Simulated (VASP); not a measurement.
# CaO (P6_3/mmc) in VASP: further runs

The runs below take CaO through single point, with PBE.

Everything below comes from runs of VASP 6.6.1. Logs are shortened: lines on timing, memory, paths and dates and some standing lists are left out, and cuts for length are marked.

## (1) The cell of the first run

It takes space group P6_3/mmc (No. 194, hexagonal). The conventional cell has a = 3.992 Å, b = 3.992 Å, c = 4.713 Å, α = 90.00°, β = 90.00°, γ = 120.00°. Ca (site symmetry -6m2) has 5 O at 2.30 to 2.36 Å within 3.0 Å. O (site symmetry -6m2) has 5 Ca at 2.30 to 2.36 Å within 3.0 Å.

## (2) Single point, PBE (strain +0.000 along x and y, -0.015 along z)

Input file INCAR:

```
PREC = Accurate ; ENCUT = 520
EDIFF = 1E-6 ; ISMEAR = 0
SIGMA = 0.05 ; LREAL = F
LASPH = T ; NELM = 60
ALGO = Normal ; ISIF = 2
LWAVE = F ; LCHARG = F
GGA = PE ; NBANDS = 24
```

Input file KPOINTS:

```
Automatic mesh
0
Gamma
  9 9 6
```

Input file POSCAR:

```
CaO
1.0
    3.9919758245      0.0000000000      0.0000000000
   -1.9959879122      3.4571524753      0.0000000000
    0.0000000000      0.0000000000      4.7130674098
Ca O
2 2
Direct
    0.3333333333      0.6666666667      0.7500000000
    0.6666666667      0.3333333333      0.2500000000
    0.3333333333      0.6666666667      0.2500000000
    0.6666666667      0.3333333333      0.7500000000
```

Potentials or basis: VASP PAW PBE potentials, release 64 (Ca_sv, O).

The run is started by

```console
> cat potpaw_PBE.64/Ca_sv/POTCAR potpaw_PBE.64/O/POTCAR > POTCAR
> mpirun -np 1 vasp_std > vasp.out
```

OUTCAR:

```text
PREC = Accurate
   ENCUT = 520
   EDIFF = 1E-6
   ISMEAR = 0
   LREAL = F
   LASPH = T
   NELM = 60
   ISIF = 2
   GGA = PE

 ion  position               nearest neighbor table
   1  0.333  0.667  0.750-   4 2.30   4 2.30   4 2.30   3 2.36   3 2.36
   2  0.667  0.333  0.250-   3 2.30   3 2.30   3 2.30   4 2.36   4 2.36
   3  0.333  0.667  0.250-   2 2.30   2 2.30   2 2.30   1 2.36   1 2.36
   4  0.667  0.333  0.750-   1 2.30   1 2.30   1 2.30   2 2.36   2 2.36

  LATTYP: Found a hexagonal cell.
 ALAT       =     3.9919758245
 C/A-ratio  =     1.1806352586

  Lattice vectors:

 A1 = (   3.9919758245,   0.0000000000,   0.0000000000)
 A2 = (  -1.9959879122,   3.4571524753,   0.0000000000)
 A3 = (   0.0000000000,   0.0000000000,   4.7130674098)

Analysis of symmetry for initial positions (statically):
=====================================================================
 Subroutine PRICEL returns:
 Original cell was already a primitive cell.

 Routine SETGRP: Setting up the symmetry group for a
 hexagonal supercell.

 Subroutine GETGRP returns: Found 24 space group operations
 (whereof 12 operations were pure point group operations)
 out of a pool of 24 trial point group operations.

The static configuration has the point symmetry D_3d.
 The point group associated with its full space group is D_6h.

Analysis of symmetry for dynamics (positions and initial velocities):
=====================================================================
 Subroutine PRICEL returns:
 Original cell was already a primitive cell.

 Routine SETGRP: Setting up the symmetry group for a
 hexagonal supercell.

 Subroutine GETGRP returns: Found 24 space group operations
 (whereof 12 operations were pure point group operations)
 out of a pool of 24 trial point group operations.

The dynamic configuration has the point symmetry D_3d.
 The point group associated with its full space group is D_6h.

 Subroutine INISYM returns: Found 24 space group operations
 (whereof 12 operations are pure point group operations),
 and found     1 'primitive' translations

----------------------------------------------------------------------------------------

                                     Primitive cell

  volume of cell :      65.0444

  direct lattice vectors                    reciprocal lattice vectors
     3.991975824  0.000000000  0.000000000     0.250502519  0.144627697  0.000000000
    -1.995987912  3.457152475  0.000000000     0.000000000  0.289255394  0.000000000
     0.000000000  0.000000000  4.713067410     0.000000000  0.000000000  0.212176044

  length of vectors
     3.991975824  3.991975824  4.713067410     0.289255394  0.289255394  0.212176044

  position of ions in fractional coordinates (direct lattice)
     0.333333333  0.666666667  0.750000000
     0.666666667  0.333333333  0.250000000
     0.333333333  0.666666667  0.250000000
     0.666666667  0.333333333  0.750000000

  ion indices of the primitive-cell ions
   primitive index   ion index
                 1           1
                 2           2
                 3           3
                 4           4

----------------------------------------------------------------------------------------

 KPOINTS: Automatic mesh

Automatic generation of k-mesh.
 Grid dimensions read from file:
 generate k-points for:    9    9    6

 Generating k-lattice:

  Cartesian coordinates                     Fractional coordinates (reciprocal lattice)
     0.027833613  0.016069744  0.000000000     0.111111111  0.000000000  0.000000000
     0.000000000  0.032139488  0.000000000     0.000000000  0.111111111  0.000000000
     0.000000000  0.000000000  0.035362674     0.000000000  0.000000000  0.166666667

  Length of vectors
     0.032139488  0.032139488  0.035362674

  Shift w.r.t. Gamma in fractional coordinates (k-lattice)
     0.000000000  0.000000000  0.000000000

 Subroutine IBZKPT returns following result:
 ===========================================

 Found     48 irreducible k-points:

 Following reciprocal coordinates:
            Coordinates               Weight
  0.000000  0.000000  0.000000      1.000000
  0.111111  0.000000  0.000000      6.000000
  0.222222  0.000000  0.000000      6.000000
  0.333333  0.000000  0.000000      6.000000
  0.444444  0.000000  0.000000      6.000000
  0.111111  0.111111  0.000000      6.000000
[... 16 lines left out ...]
  0.333333  0.222222  0.166667     24.000000
  0.333333  0.333333  0.166667      4.000000
 [... further k-points ...]
   k-points           NKPTS =     48   k-points in BZ     NKDIM =     48   number of bands    NBANDS=     24
   number of dos      NEDOS =    301   number of ions     NIONS =      4
   total plane-waves  NPLWV =  32400
   dimension x,y,z NGX =    30 NGY =   30 NGZ =   36
   dimension x,y,z NGXF=    60 NGYF=   60 NGZF=   72
   ions per type =               2   2
   NGX,Y,Z   is equivalent  to a cutoff of  12.49, 12.49, 12.70 a.u.
   NGXF,Y,Z  is equivalent  to a cutoff of  24.99, 24.99, 25.40 a.u.
 SYSTEM =  unknown system
   PREC   = accura    normal or accurate (medium, high low for compatibility)
   ISTART =      0    job   : 0-new  1-cont  2-samecut
   ICHARG =      2    charge: 1-file 2-atom 10-const
   ISPIN  =      1    spin polarized calculation?
   LNONCOLLINEAR =      F non collinear calculations
   LSORBIT =      F    spin-orbit coupling
   LASPH  =      T    aspherical Exc in radial PAW
   ENCUT  =  520.0 eV  38.22 Ry    6.18 a.u.   7.42  7.42  8.76*2*pi/ulx,y,z
   NELM   =     60;   NELMIN=  2; NELMDL= -5     # of ELM steps
   EDIFF  = 0.1E-05   stopping-criterion for ELM
   LREAL  =      F    real-space projection
   EDIFFG = 0.1E-04   stopping-criterion for IOM
   NSW    =      0    number of steps for IOM
   IBRION =     -1    ionic relax: 0-MD 1-quasi-New 2-CG
   NFREE  =      0    steps in history (QN), initial steepest desc. (CG)
   ISIF   =      2    stress and relaxation
   ISYM   =      2    0-nonsym 1-usesym 2-fastsym
   POTIM  = 0.5000    time-step for ionic-motion
   TEBEG  =    0.0;   TEEND  =   0.0 temperature during run
   PSTRESS=    0.0 pullay stress
   NELECT =      32.0000    total number of electrons
   NUPDOWN=      -1.0000    fix difference up-down
   EMIN   =  10.00;   EMAX   =-10.00  energy-range for DOS
   EFERMI =   0.00;   METHOD = LEGACY
   ISMEAR =     0;   SIGMA  =   0.05  broadening in eV -4-tet -1-fermi 0-gaus
   EFERMI_NEDOS =   21; number of points for ismear=-14 and -15
   IALGO  =     38    algorithm
   IMIX   =      4    mixing-type and parameters
     AMIX     =   0.40;   BMIX     =  1.00
     AMIX_MAG =   1.60;   BMIX_MAG =  1.00
  volume/ion in A,a.u.               =      16.26       109.74
  Fermi-wavevector in a.u.,A,eV,Ry     =   1.292374  2.442232 22.724857  1.670230
  Thomas-Fermi vector in A             =   2.424086
   LORBIT       =      0    0 simple, 1 ext, 2 COOP (PROOUT), +10 PAW based schemes
   GGA     = PE    functional components
   LHFCALC =     F    Hartree Fock is set to
   AEXX    =    0.0000 exact exchange contribution
   IVDW    =     0    specifies the selected vdW correction
   LEPSILON=     F    determine dielectric tensor
   LRPA    =     F    only Hartree local field effects (RPA)
 non-spin polarized calculation
 Gauss-broadening in eV      SIGMA  =   0.05
  energy-cutoff  :      520.00
  volume of cell :       65.04
 maximum number of plane-waves:      1770
 NGX is ok and might be reduce to    30

 number of electron      31.9999999 magnetization

 Free energy of the ion-electron system (eV)
  ---------------------------------------------------
  ext. energy  EPLUGINS =         0.00000000
  ---------------------------------------------------
  free energy    TOTEN  =       -25.32393728 eV

  energy without entropy =      -25.32393728  energy(sigma->0) =      -25.32393728

 E-fermi :   1.7707     XC(G=0):  -9.4578

 val. band max:        1.4467030606   @ k =   0.0000   0.0000   0.0000
 cond. band min:       4.6101835440   @ k =   0.0000   0.0000   0.0000
 fundamental gap:      3.1634804833
 Fermi energy:         1.7706780809

 k-point     1 :       0.0000    0.0000    0.0000
  band No.  band energies     occupation
      1     -36.1697      2.00000
      2     -36.0256      2.00000
      3     -17.5239      2.00000
      4     -17.2810      2.00000
      5     -17.2810      2.00000
      6     -17.0653      2.00000
[... 16 lines left out ...]
     23       9.9812      0.00000
     24       9.9817      0.00000

 k-point     2 :       0.1111    0.0000    0.0000
  band No.  band energies     occupation
      1     -36.1644      2.00000
      2     -36.0280      2.00000
      3     -17.5065      2.00000
      4     -17.3347      2.00000
      5     -17.2922      2.00000
      6     -17.1325      2.00000
[... 16 lines left out ...]
     23       9.6199      0.00000
     24       9.8937      0.00000

 k-point     3 :       0.2222    0.0000    0.0000
  band No.  band energies     occupation
      1     -36.1497      2.00000
      2     -36.0350      2.00000
      3     -17.4638      2.00000
      4     -17.4576      2.00000
      5     -17.3191      2.00000
      6     -17.2873      2.00000
[... 16 lines left out ...]
     23       9.6572      0.00000
     24       9.8586      0.00000
[... 514 lines left out ...]
 k-point    23 :       0.3333    0.2222    0.1667
  band No.  band energies     occupation
      1     -36.0977      2.00000
      2     -36.0693      2.00000
      3     -17.7802      2.00000
      4     -17.7140      2.00000
      5     -17.4044      2.00000
      6     -17.1666      2.00000
[... 16 lines left out ...]
     23       9.9532      0.00000
     24      10.3785      0.00000

 k-point    24 :       0.3333    0.3333    0.1667
  band No.  band energies     occupation
      1     -36.0828      2.00000
      2     -36.0828      2.00000
      3     -17.7589      2.00000
      4     -17.7589      2.00000
      5     -17.4278      2.00000
      6     -17.1115      2.00000
[... 16 lines left out ...]
     23       9.9320      0.00000
     24      10.4769      0.00000

 [... further k-points ...]

------------------------ aborting loop because EDIFF is reached ----------------------------------------

  FORCE on cell =-STRESS in cart. coord.  units (eV):
  Direction    XX          YY          ZZ          XY          YZ          ZX
  --------------------------------------------------------------------------------------
  -------------------------------------------------------------------------------------
  Total        0.8648823      0.8648823      2.0238596      0.0000000      0.0000000      0.0000000
  in kB       21.3038206     21.3038206     49.8518043      0.0000000      0.0000000      0.0000000
  external PRESSURE =      30.8198152 kB  Pullay stress =       0.0000000 kB

 VOLUME and BASIS-vectors are now :
 -----------------------------------------------------------------------------
  energy-cutoff  :      520.00
  volume of cell :       65.04
      direct lattice vectors                 reciprocal lattice vectors
     3.991975824  0.000000000  0.000000000     0.250502519  0.144627697  0.000000000
    -1.995987912  3.457152475  0.000000000     0.000000000  0.289255394  0.000000000
     0.000000000  0.000000000  4.713067410     0.000000000  0.000000000  0.212176044

 POSITION                                       TOTAL-FORCE (eV/Angst)
 -----------------------------------------------------------------------------------
     -0.00000      2.30477      3.53480         0.000000      0.000000      0.000000
      1.99599      1.15238      1.17827        -0.000000      0.000000      0.000000
     -0.00000      2.30477      1.17827        -0.000000      0.000000      0.000000
      1.99599      1.15238      3.53480         0.000000     -0.000000      0.000000
 -----------------------------------------------------------------------------------
    total drift:                                0.000000     -0.000000      0.000000

  FREE ENERGIE OF THE ION-ELECTRON SYSTEM (eV)
  ---------------------------------------------------
  free  energy   TOTEN  =       -25.3239372760 eV

  energy  without entropy=      -25.3239372760  energy(sigma->0) =      -25.32393728
```

Run time: 32 s. Hardware: 1 thread of Intel Xeon 6975P-C (Granite Rapids), shared host; peak memory 0.21 GiB.

What came out:

| Property | Result |
| --- | --- |
| Free energy | -25.3239 eV |
| Pressure | 3.1 GPa |
| Band gap on the k mesh | 3.16 eV |

Stress tensor (GPa, compression positive):
```
2.13 0.00 0.00
0.00 2.13 0.00
0.00 0.00 4.99
```

Levels at points of the mesh, in eV from the valence-band top:
```csv
k point,band 12,band 13,band 14,band 15,band 16,band 17,band 18,band 19,band 20,band 21
"(0.00, 0.00, 0.00)",-1.24,-1.19,-1.19,-1.05,0.00,3.16,6.12,6.12,7.84,7.88
"(0.00, 0.00, 0.50)",-1.64,-1.35,-1.35,-1.35,-1.35,4.96,4.96,7.84,7.84,7.84
```

Caveat: the cell differs from its parent crystal (strain +0.000 along x and y, -0.015 along z); the cell stands under pressure.

## (3) Single point, PBE (strain -0.015 along x and y, +0.015 along z)

Input file INCAR:

```
SYSTEM = CaO
PREC = Accurate
ENCUT = 520
EDIFF = 1E-7
ISMEAR = 0
SIGMA = 0.05
LREAL = .False.
LASPH = .True.
NELM = 80
ALGO = Normal
ISIF = 2
LWAVE = .False.
LCHARG = .True.
GGA = PE
LELF = .True.
LVHAR = .True.
NBANDS = 24
```

Input file KPOINTS:

```
Automatic mesh
0
Gamma
  9 9 6
  0 0 0
```

Input file POSCAR:

```
CaO
1.0
    3.9320961871      0.0000000000      0.0000000000
   -1.9660480935      3.4052951882      0.0000000000
    0.0000000000      0.0000000000      4.8566126101
Ca O
2 2
Direct
    0.3333333333      0.6666666667      0.7500000000
    0.6666666667      0.3333333333      0.2500000000
    0.3333333333      0.6666666667      0.2500000000
    0.6666666667      0.3333333333      0.7500000000
```

Potentials or basis: VASP PAW PBE potentials, release 64 (Ca_sv, O).

The run is started by

```console
> cat potpaw_PBE.64/Ca_sv/POTCAR potpaw_PBE.64/O/POTCAR > POTCAR
> mpirun -np 1 vasp_std > vasp.out
```

Wall time 35 s (1 thread of Intel Xeon 6975P-C (Granite Rapids), shared host); peak memory 0.21 GiB.

The run converged. Its results:

```
Free energy            : -25.3176 eV
Pressure               : 2.9 GPa
Band gap on the k mesh : 3.30 eV
```

Stress tensor (GPa, compression positive):
```
4.12 0.00 0.00
0.00 4.12 0.00
0.00 0.00 0.46
```

Levels at points of the mesh, in eV from the valence-band top:
```csv
k point,band 12,band 13,band 14,band 15,band 16,band 17,band 18,band 19,band 20,band 21
"(0.00, 0.00, 0.00)",-1.18,-1.16,-1.16,-1.14,0.00,3.30,6.28,6.28,7.57,7.79
"(0.00, 0.00, 0.50)",-1.53,-1.27,-1.27,-1.27,-1.27,5.13,5.13,7.84,7.84,7.84
```

Caveat: the cell differs from its parent crystal (strain -0.015 along x and y, +0.015 along z).

## (4) Single point, PBE (strain -0.015 along x and y, +0.030 along z)

Input file INCAR:

```
SYSTEM = CaO
ALGO = Normal
EDIFF = 1E-6
ENCUT = 520
GGA = PE
ISIF = 2
ISMEAR = 0
LASPH = .True.
LCHARG = .False.
LREAL = .False.
LWAVE = .False.
NBANDS = 24
NELM = 100
PREC = Accurate
SIGMA = 0.05
```

Input file KPOINTS:

```
k-points
0
Gamma
  9 9 6
  0 0 0
```

Changes to POSCAR since step 3:

```diff
@@ -4,3 +4,3 @@
    -1.9660480935      3.4052951882      0.0000000000
-    0.0000000000      0.0000000000      4.8566126101
+    0.0000000000      0.0000000000      4.9283852103
 Ca O
```

The run is started by

```console
> cat potpaw_PBE.64/Ca_sv/POTCAR potpaw_PBE.64/O/POTCAR > POTCAR
> mpirun -np 1 vasp_std > vasp.out
```

Run time: 34 s. Hardware: 1 thread of Intel Xeon 6975P-C (Granite Rapids), shared host; peak memory 0.22 GiB.

It converged, with:

| Item | Value |
| --- | --- |
| Free energy | -25.3140 eV |
| Pressure | 1.6 GPa |
| Band gap on the k mesh | 3.27 eV |

Stress tensor (GPa, compression positive):
```
 3.35  0.00  0.00
 0.00  3.35  0.00
 0.00  0.00 -1.91
```

Levels at points of the mesh, in eV from the valence-band top:
| k point | band 13 | band 14 | band 15 | band 16 | band 17 | band 18 | band 19 | band 20 |
| --- | --- | --- | --- | --- | --- | --- | --- | --- |
| (0.00, 0.00, 0.00) | -1.16 | -1.13 | -1.13 | 0.00 | 3.27 | 6.30 | 6.30 | 7.42 |
| (0.00, 0.00, 0.50) | -1.23 | -1.23 | -1.23 | -1.23 | 5.12 | 5.12 | 7.77 | 7.77 |

Caveat: the cell differs from its parent crystal (strain -0.015 along x and y, +0.030 along z); the stress differs along the axes, from -2 to 3 GPa. A k mesh can miss the band edges.

## (5) Overview

```csv
cell,gap on the mesh (eV),pressure (GPa)
"a = 3.992, b = 3.992, c = 4.713 Å, angles 90.0, 90.0, 120.0°, 4 atoms",3.16,3.1
"a = 3.932, b = 3.932, c = 4.857 Å, angles 90.0, 90.0, 120.0°, 4 atoms",3.30,2.9
"a = 3.932, b = 3.932, c = 4.928 Å, angles 90.0, 90.0, 120.0°, 4 atoms",3.27,1.6
```

Alike in all rows: task single point; level PBE; potentials or basis VASP PAW PBE potentials, release 64 (Ca_sv, O); no spin polarisation; k mesh 9 × 9 × 6; cutoff (eV) 520; smearing gaussian 0.05 eV.

Caveats: the cell stands under pressure (at least some runs); the stress differs along the axes, from -2 to 3 GPa (at least some runs).

Total energies depend on the potentials used, so only differences within one code and one set of settings carry meaning.
